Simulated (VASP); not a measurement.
**ZnS: single point with r2SCAN**

The system is ZnS.

```
Zn S
1.0
     3.76783    0.00000    0.00000
    -1.88391    3.26304    0.00000
     0.00000    0.00000    6.18326
Zn S
2 2
Direct
  0.33333 0.66667 0.00550
  0.66667 0.33333 0.50550
  0.33333 0.66667 0.37950
  0.66667 0.33333 0.87950
```

| Property | Result |
| --- | --- |
| Program | VASP 6.6.1 |
| Task | single point |
| Functional | r2SCAN |
| Potentials or basis | VASP PAW PBE potentials, release 64 (Zn, S) |
| Cutoff | 550 eV |
| k mesh | 6 × 6 × 4 |
| Occupations | gaussian, width 0.01 eV |
| Spin | no spin polarisation |
| Dipole correction | no |
| Further INCAR settings | ALGO = Normal; EDIFF = 1e-06; NBANDS = 26 |

```yaml
Pressure: 2.6 GPa
Band_gap_on_the_k_mesh: 2.93 eV
```

Stress tensor (GPa, compression positive):
```
2.53 0.00 0.00
0.00 2.53 0.00
0.00 0.00 2.61
```

Levels at points of the mesh, in eV from the valence-band top:
| k point | band 14 | band 15 | band 16 | band 17 | band 18 | band 19 | band 20 | band 21 | band 22 | band 23 |
| --- | --- | --- | --- | --- | --- | --- | --- | --- | --- | --- |
| (0.00, 0.00, 0.00) | -0.97 | -0.97 | -0.09 | 0.00 | 0.00 | 2.93 | 3.68 | 6.77 | 6.77 | 7.05 |
| (0.50, 0.00, 0.00) | -4.31 | -3.51 | -2.43 | -1.82 | -0.96 | 4.01 | 4.85 | 5.42 | 7.34 | 8.13 |
| (0.00, 0.00, 0.50) | -2.98 | -0.51 | -0.51 | -0.51 | -0.51 | 4.20 | 4.20 | 7.24 | 7.24 | 7.24 |
| (0.50, 0.00, 0.50) | -5.11 | -1.76 | -1.76 | -1.75 | -1.75 | 3.96 | 3.96 | 5.64 | 5.64 | 9.42 |

Run time: 3.5 min on 1 thread of Intel(R) Xeon(R) Processor (Emerald Rapids), with other jobs on the host, peak memory 0.22 GiB.

Caveat: the PAW data sets were made with another functional, which shifts forces and pressure a little.
